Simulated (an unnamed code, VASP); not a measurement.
Rh: VASP beside the unnamed code

Contents of INCAR:

```
ALGO = Fast
EDIFF = 1E-6
ENCUT = 520
GGA = PS
ISIF = 2
ISMEAR = 0
LASPH = True
LCHARG = False
LREAL = False
LWAVE = False
NBANDS = 22
NELM = 100
PREC = Accurate
SIGMA = 0.15
```

KPOINTS

```
k-points
0
Gamma
  18 18 12
```

The input POSCAR:

```
Rh
1.0
    2.6490496710      0.0000000000      0.0000000000
   -1.3245248355      2.2941443109      0.0000000000
    0.0000000000      0.0000000000      4.4284890000
Rh
2
Direct
    0.6666666667      0.3333333333      0.7500000000
    0.3333333333      0.6666666667      0.2500000000
```

Input for the unnamed code:

```yaml
crystal:
  lattice:
    - [2.649049671, 0.0, 0.0]
    - [-1.3245248355, 2.2941443109, 0.0]
    - [0.0, 0.0, 4.428489]
  atoms:
    - { symbol: Rh, position: [0.6666666667, 0.3333333333, 0.75] }
    - { symbol: Rh, position: [0.3333333333, 0.6666666667, 0.25] }
basis:
  ecutwfc: 420
kpoints:
  mp_grid: { grid: [18, 18, 12] }
hamiltonian:
  xc: pbesol
scf:
  occupations: { method: gaussian, width: 0.15 }
output:
  forces: true
  stress: true
  eigenvalues: true
```

Change from the starting cell: strain -0.030 along x and y, +0.000 along z, atoms carried along.

Alike in both runs: task single point; functional PBEsol; k mesh 18 × 18 × 12; occupations gaussian, width 0.15 eV; no spin polarisation.

|  | VASP | unnamed code |
| --- | --- | --- |
| version | VASP 6.6.1 | unnamed code |
| potentials or method | VASP PAW PBE potentials, release 64 (Rh_pv) | scalar-relativistic, plane waves, PAW |
| plane-wave cutoff (eV) | 520 | 420 |
| valence electrons in the cell | 30 | 34 |

```tsv
	VASP	unnamed code	unnamed code less VASP
gap on the k mesh at the Fermi level (eV)	none	none	-
pressure (GPa)	2.3	2.4	+0.11
traceless stress, the component that is largest in VASP (GPa)	-7.09	-7.08	+0.010
```

VASP's potentials were made for PBE, not for PBEsol. A gap of «none» marks a metal or a gap that the smearing closes. VASP's potentials hold 30 valence electrons a cell and the unnamed code's 34, so a difference there can come from the potentials and not from the codes.

Cost of the runs:

|  | VASP | unnamed code |
| --- | --- | --- |
| wall time | not given | 4.3 s |
| run on | 1 core | 1 thread |
| processor | AMD EPYC 9R45 (Zen 5) | AMD EPYC 7R43 (Zen 3) |
| launch command | `mpirun -np 1 vasp_std > vasp.out` | `dft run input.yaml --threads 1 --pin off --max-ram 2560MiB --backend cpu --events-out ev --progress --plain --runs-dir out` |

Each time is that of a single run on a shared host, so it is rough. A time includes anything else that the run computed. The unnamed code was a development build. These times show the scale of the cost.
